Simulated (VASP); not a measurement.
# Hf4B3 (P-42m) in VASP: single point with PBE

Aim: the single point of Hf4B3 with PBE.

Program: VASP 6.6.1. These are calculated values, not measurements. Logs are shortened: lines on timing, memory, paths and dates and some standing lists are left out, and cuts for length are marked.

### Step 1. The cell of the first run

The structure is tetragonal, space group P-42m (No. 111). Conventional cell: a = 4.984 Å, b = 4.984 Å, c = 5.319 Å, α = 90.00°, β = 90.00°, γ = 90.00°. Hf (site symmetry m) has 3 B at 2.20 to 2.26 Å within 2.9 Å. B (site symmetry -42m) has 4 Hf at 2.26 Å and 2 B at 2.66 Å within 3.0 Å. B (site symmetry -42m) has 4 Hf at 2.21 Å and 2 B at 2.66 Å within 2.9 Å. B (site symmetry -42m) has 4 Hf at 2.20 Å within 2.9 Å.

The cell was generated, and may not be a known phase.

### Step 2. Single point, PBE

Input file INCAR:

```
  PREC = Accurate
  ENCUT = 500
  EDIFF = 1E-6
  ISMEAR = 0
  SIGMA = 0.2
  LREAL = F
  LASPH = T
  NELM = 120
  ALGO = Normal
  ISIF = 2
  LWAVE = F
  LCHARG = F
  GGA = PE
  NBANDS = 34
  GGA_COMPAT = F
```

Input file KPOINTS:

```
regular mesh
0
Gamma
  4 4 4
```

Input file POSCAR:

```
Hf4B3
1.0
    4.9843467744      0.0000000000      0.0000000000
    0.0000000000      4.9843467744      0.0000000000
    0.0000000000      0.0000000000      5.3188878266
Hf B
4 3
Direct
    0.2555565419      0.2555565419      0.2577175403
    0.7444434581      0.7444434581      0.2577175403
    0.7444434581      0.2555565419      0.7422824597
    0.2555565419      0.7444434581      0.7422824597
    0.0000000000      0.0000000000      0.0000000000
    0.0000000000      0.0000000000      0.5000000000
    0.5000000000      0.5000000000      0.0000000000
```

Potentials or basis: VASP PAW PBE potentials, release 64 (Hf_pv, B).

Run with:

```bash
> cat potpaw_PBE.64/Hf_pv/POTCAR potpaw_PBE.64/B/POTCAR > POTCAR
> mpirun -np 1 vasp_std > vasp.out
```

OUTCAR:

```text
PREC = Accurate
   ENCUT = 500
   EDIFF = 1E-6
   ISMEAR = 0
   LREAL = F
   LASPH = T
   NELM = 120
   ISIF = 2
   GGA = PE

 ion  position               nearest neighbor table
   1  0.256  0.256  0.258-   7 2.20   6 2.21   5 2.26   2 3.45   2 3.53   2 3.53   4 3.55   3 3.55
                             2 3.60   3 3.62   4 3.62   4 3.67   3 3.67   3 3.74   4 3.74
   2  0.744  0.744  0.258-   7 2.20   6 2.21   5 2.26   1 3.45   1 3.53   1 3.53   4 3.55   3 3.55
                             1 3.60   4 3.62   3 3.62   3 3.67   4 3.67   4 3.74   3 3.74
   3  0.744  0.256  0.742-   7 2.20   6 2.21   5 2.26   4 3.45   4 3.53   4 3.53   2 3.55   1 3.55
                             4 3.60   2 3.62   1 3.62   1 3.67   2 3.67   1 3.74   2 3.74
   4  0.256  0.744  0.742-   7 2.20   6 2.21   5 2.26   3 3.45   3 3.53   3 3.53   2 3.55   1 3.55
                             3 3.60   2 3.62   1 3.62   2 3.67   1 3.67   1 3.74   2 3.74
   5  0.000  0.000  0.000-   1 2.26   2 2.26   3 2.26   4 2.26
   6  0.000  0.000  0.500-   1 2.21   2 2.21   3 2.21   4 2.21
   7  0.500  0.500  0.000-   1 2.20   2 2.20   3 2.20   4 2.20

  LATTYP: Found a simple tetragonal cell.
 ALAT       =     4.9843467744
 C/A-ratio  =     1.0671183341

  Lattice vectors:

 A1 = (   4.9843467744,   0.0000000000,   0.0000000000)
 A2 = (   0.0000000000,   4.9843467744,   0.0000000000)
 A3 = (   0.0000000000,   0.0000000000,   5.3188878266)

Analysis of symmetry for initial positions (statically):
=====================================================================
 Subroutine PRICEL returns:
 Original cell was already a primitive cell.

 Routine SETGRP: Setting up the symmetry group for a
 simple tetragonal supercell.

 Subroutine GETGRP returns: Found  8 space group operations
 (whereof  8 operations were pure point group operations)
 out of a pool of 16 trial point group operations.

The static configuration has the point symmetry D_2d.

Analysis of symmetry for dynamics (positions and initial velocities):
=====================================================================
 Subroutine PRICEL returns:
 Original cell was already a primitive cell.

 Routine SETGRP: Setting up the symmetry group for a
 simple tetragonal supercell.

 Subroutine GETGRP returns: Found  8 space group operations
 (whereof  8 operations were pure point group operations)
 out of a pool of 16 trial point group operations.

The dynamic configuration has the point symmetry D_2d.

 Subroutine INISYM returns: Found  8 space group operations
 (whereof  8 operations are pure point group operations),
 and found     1 'primitive' translations

----------------------------------------------------------------------------------------

                                     Primitive cell

  volume of cell :     132.1409

  direct lattice vectors                    reciprocal lattice vectors
     4.984346774  0.000000000  0.000000000     0.200628095  0.000000000  0.000000000
     0.000000000  4.984346774  0.000000000     0.000000000  0.200628095  0.000000000
     0.000000000  0.000000000  5.318887827     0.000000000  0.000000000  0.188009229

  length of vectors
     4.984346774  4.984346774  5.318887827     0.200628095  0.200628095  0.188009229

  position of ions in fractional coordinates (direct lattice)
     0.255556542  0.255556542  0.257717540
     0.744443458  0.744443458  0.257717540
     0.744443458  0.255556542  0.742282460
     0.255556542  0.744443458  0.742282460
     0.000000000  0.000000000  0.000000000
     0.000000000  0.000000000  0.500000000
     0.500000000  0.500000000  0.000000000

  ion indices of the primitive-cell ions
   primitive index   ion index
                 1           1
                 2           2
                 3           3
                 4           4
                 5           5
                 6           6
                 7           7

----------------------------------------------------------------------------------------

 KPOINTS: regular mesh

Automatic generation of k-mesh.
 Grid dimensions read from file:
 generate k-points for:    4    4    4

 Generating k-lattice:

  Cartesian coordinates                     Fractional coordinates (reciprocal lattice)
     0.050157024  0.000000000  0.000000000     0.250000000  0.000000000  0.000000000
     0.000000000  0.050157024  0.000000000     0.000000000  0.250000000  0.000000000
     0.000000000  0.000000000  0.047002307     0.000000000  0.000000000  0.250000000

  Length of vectors
     0.050157024  0.050157024  0.047002307

  Shift w.r.t. Gamma in fractional coordinates (k-lattice)
     0.000000000  0.000000000  0.000000000

 Subroutine IBZKPT returns following result:
 ===========================================

 Found     18 irreducible k-points:

 Following reciprocal coordinates:
            Coordinates               Weight
  0.000000  0.000000  0.000000      1.000000
  0.250000  0.000000  0.000000      4.000000
  0.500000  0.000000  0.000000      2.000000
  0.250000  0.250000  0.000000      4.000000
  0.500000  0.250000  0.000000      4.000000
  0.500000  0.500000  0.000000      1.000000
[... 10 lines left out ...]
  0.500000  0.250000  0.500000      4.000000
  0.500000  0.500000  0.500000      1.000000
   k-points           NKPTS =     18   k-points in BZ     NKDIM =     18   number of bands    NBANDS=     34
   number of dos      NEDOS =    301   number of ions     NIONS =      7
   total plane-waves  NPLWV =  51840
   dimension x,y,z NGX =    36 NGY =   36 NGZ =   40
   dimension x,y,z NGXF=    72 NGYF=   72 NGZF=   80
   ions per type =               4   3
   NGX,Y,Z   is equivalent  to a cutoff of  12.01, 12.01, 12.50 a.u.
   NGXF,Y,Z  is equivalent  to a cutoff of  24.01, 24.01, 25.00 a.u.
 SYSTEM =  unknown system
   PREC   = accura    normal or accurate (medium, high low for compatibility)
   ISTART =      0    job   : 0-new  1-cont  2-samecut
   ICHARG =      2    charge: 1-file 2-atom 10-const
   ISPIN  =      1    spin polarized calculation?
   LNONCOLLINEAR =      F non collinear calculations
   LSORBIT =      F    spin-orbit coupling
   LASPH  =      T    aspherical Exc in radial PAW
   ENCUT  =  500.0 eV  36.75 Ry    6.06 a.u.   9.09  9.09  9.70*2*pi/ulx,y,z
   NELM   =    120;   NELMIN=  2; NELMDL= -5     # of ELM steps
   EDIFF  = 0.1E-05   stopping-criterion for ELM
   LREAL  =      F    real-space projection
   EDIFFG = 0.1E-04   stopping-criterion for IOM
   NSW    =      0    number of steps for IOM
   IBRION =     -1    ionic relax: 0-MD 1-quasi-New 2-CG
   NFREE  =      0    steps in history (QN), initial steepest desc. (CG)
   ISIF   =      2    stress and relaxation
   ISYM   =      2    0-nonsym 1-usesym 2-fastsym
   POTIM  = 0.5000    time-step for ionic-motion
   TEBEG  =    0.0;   TEEND  =   0.0 temperature during run
   PSTRESS=    0.0 pullay stress
   NELECT =      49.0000    total number of electrons
   NUPDOWN=      -1.0000    fix difference up-down
   EMIN   =  10.00;   EMAX   =-10.00  energy-range for DOS
   EFERMI =   0.00;   METHOD = LEGACY
   ISMEAR =     0;   SIGMA  =   0.20  broadening in eV -4-tet -1-fermi 0-gaus
   EFERMI_NEDOS =   21; number of points for ismear=-14 and -15
   IALGO  =     38    algorithm
   IMIX   =      4    mixing-type and parameters
     AMIX     =   0.40;   BMIX     =  1.00
     AMIX_MAG =   1.60;   BMIX_MAG =  1.00
  volume/ion in A,a.u.               =      18.88       127.39
  Fermi-wavevector in a.u.,A,eV,Ry     =   1.176146  2.222593 18.821190  1.383318
  Thomas-Fermi vector in A             =   2.312514
   LORBIT       =      0    0 simple, 1 ext, 2 COOP (PROOUT), +10 PAW based schemes
   GGA     = PE    functional components
   LHFCALC =     F    Hartree Fock is set to
   AEXX    =    0.0000 exact exchange contribution
   IVDW    =     0    specifies the selected vdW correction
   LEPSILON=     F    determine dielectric tensor
   LRPA    =     F    only Hartree local field effects (RPA)
 non-spin polarized calculation
 Gauss-broadening in eV      SIGMA  =   0.20
  energy-cutoff  :      500.00
  volume of cell :      132.14
 maximum number of plane-waves:      3376
   NGX = 19   NGY = 19   NGZ = 19

 number of electron      49.0000009 magnetization

 Free energy of the ion-electron system (eV)
  ---------------------------------------------------
  ext. energy  EPLUGINS =         0.00000000
  ---------------------------------------------------
  free energy    TOTEN  =       -55.58719721 eV

  energy without entropy =      -55.49862104  energy(sigma->0) =      -55.54290912

 E-fermi :   3.3844     XC(G=0): -10.4610

 val. band max:        3.3703550120   @ k =   0.2500   0.2500   0.2500
 cond. band min:       3.4171021989   @ k =   0.0000   0.0000   0.5000
 fundamental gap:      0.0467471869
 Fermi energy:         3.3844401601

 k-point     1 :       0.0000    0.0000    0.0000
  band No.  band energies     occupation
      1     -27.2594      2.00000
      2     -27.1566      2.00000
      3     -27.1262      2.00000
      4     -27.0930      2.00000
      5     -27.0930      2.00000
      6     -27.0618      2.00000
[... 26 lines left out ...]
     33       6.8056      0.00000
     34       7.5108      0.00000

 k-point     2 :       0.2500    0.0000    0.0000
  band No.  band energies     occupation
      1     -27.2352      2.00000
      2     -27.1474      2.00000
      3     -27.1180      2.00000
      4     -27.1032      2.00000
      5     -27.1024      2.00000
      6     -27.0306      2.00000
[... 26 lines left out ...]
     33       6.7392      0.00000
     34       7.0922      0.00000
[... 553 lines left out ...]
     33       7.0405      0.00000
     34       7.3990      0.00000

 k-point    18 :       0.5000    0.5000    0.5000
  band No.  band energies     occupation
      1     -27.2505      2.00000
      2     -27.2505      2.00000
      3     -27.1344      2.00000
      4     -27.0752      2.00000
      5     -27.0731      2.00000
      6     -27.0723      2.00000
[... 26 lines left out ...]
     33       6.9674      0.00000
     34       6.9995      0.00000

------------------------ aborting loop because EDIFF is reached ----------------------------------------

  FORCE on cell =-STRESS in cart. coord.  units (eV):
  Direction    XX          YY          ZZ          XY          YZ          ZX
  --------------------------------------------------------------------------------------
  -------------------------------------------------------------------------------------
  Total        0.4902307      0.4902307      0.5270429      0.0000000      0.0000000      0.0000000
  in kB        5.9439314      5.9439314      6.3902706      0.0000000      0.0000000      0.0000000
  external PRESSURE =       6.0927111 kB  Pullay stress =       0.0000000 kB

 VOLUME and BASIS-vectors are now :
 -----------------------------------------------------------------------------
  energy-cutoff  :      500.00
  volume of cell :      132.14
      direct lattice vectors                 reciprocal lattice vectors
     4.984346774  0.000000000  0.000000000     0.200628095  0.000000000  0.000000000
     0.000000000  4.984346774  0.000000000     0.000000000  0.200628095  0.000000000
     0.000000000  0.000000000  5.318887827     0.000000000  0.000000000  0.188009229

 POSITION                                       TOTAL-FORCE (eV/Angst)
 -----------------------------------------------------------------------------------
      1.27378      1.27378      1.37077        -0.002205     -0.002205     -0.011885
      3.71056      3.71056      1.37077         0.002205      0.002205     -0.011885
      3.71056      1.27378      3.94812         0.002205     -0.002205      0.011885
      1.27378      3.71056      3.94812        -0.002205      0.002205      0.011885
      0.00000      0.00000      0.00000         0.000000     -0.000000      0.000000
      0.00000      0.00000      2.65944         0.000000     -0.000000      0.000000
      2.49217      2.49217      0.00000         0.000000      0.000000      0.000000
 -----------------------------------------------------------------------------------
    total drift:                                0.000000      0.000000      0.000000

  FREE ENERGIE OF THE ION-ELECTRON SYSTEM (eV)
  ---------------------------------------------------
  free  energy   TOTEN  =       -55.5871972086 eV

  energy  without entropy=      -55.4986210356  energy(sigma->0) =      -55.54290912
```

Run time: 37 s. Hardware: 1 thread of Intel Xeon (Emerald Rapids), shared host; peak memory 0.24 GiB.

What came out:

```
Free energy            : -55.5872 eV
Pressure               : 0.6 GPa
Largest force          : 0.012 eV/Å
Band gap on the k mesh : zero (an odd number of electrons rules out a gap without spin polarisation)
```

Forces on the atoms (eV/Å):
```
Hf  -0.002 -0.002 -0.012
Hf   0.002  0.002 -0.012
Hf   0.002 -0.002  0.012
Hf  -0.002  0.002  0.012
B    0.000  0.000  0.000
B    0.000  0.000  0.000
B    0.000  0.000  0.000
```

Caveat: spin-orbit coupling is left out, which moves the levels of the heavy elements; an odd number of electrons without spin polarisation forces a metal; a magnetic or distorted state may lie lower.

The gap in the log of VASP goes by the Fermi energy; the results here count the filled bands.